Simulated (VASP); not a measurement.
A run of VASP 6.6.1:

File INCAR:

```
PREC = Accurate
ENCUT = 520
EDIFF = 1E-6
ISMEAR = 0
SIGMA = 0.15
LREAL = F
LASPH = T
NELM = 60
ALGO = Normal
ISIF = 2
LWAVE = F
LCHARG = T
GGA = PE
LELF = T
LVHAR = T
NBANDS = 43
```

The input KPOINTS:

```
regular mesh
0
Gamma
  2 2 3
```

The input POSCAR:

```
HfHCl3
1.0
    6.9392927408      0.0000000000      0.0930672656
    0.0000000000      7.7408906866      0.0000000000
   -1.9576536830      0.0000000000      5.7661098128
Hf H Cl
2 2 6
Direct
   -0.0152680046      0.8806469120      0.7529998896
   -0.0152680046      0.1193530880      0.2529998896
    0.0742932952      0.9308839379      0.0805701156
    0.0742932952      0.0691160621      0.5805701156
    0.3090740249      0.7795386966      0.7973708313
    0.8113450210      0.6320432435      0.7939513141
    0.7705556635      0.8752838424      0.3251078495
    0.3090740249      0.2204613034      0.2973708313
    0.8113450210      0.3679567565      0.2939513141
    0.7705556635      0.1247161576      0.8251078495
```

Potentials or basis: VASP PAW PBE potentials, release 64 (Hf_pv, H, Cl).

Run with:

```bash
$ cat potpaw_PBE.64/Hf_pv/POTCAR potpaw_PBE.64/H/POTCAR potpaw_PBE.64/Cl/POTCAR > POTCAR
$ mpirun -np 1 vasp_std > vasp.out
```

Hardware: 1 thread of Intel(R) Xeon(R) Platinum 8259CL CPU @ 2.50GHz (Skylake/Cascade Lake), on a shared host.

Question: Estimate the wall time of this run.

Answer: Wall time 2.5 min on 1 thread of Intel(R) Xeon(R) Platinum 8259CL CPU @ 2.50GHz (Skylake/Cascade Lake), on a shared host, peak memory 0.44 GiB. Counts: scf iterations 14, k points 8.
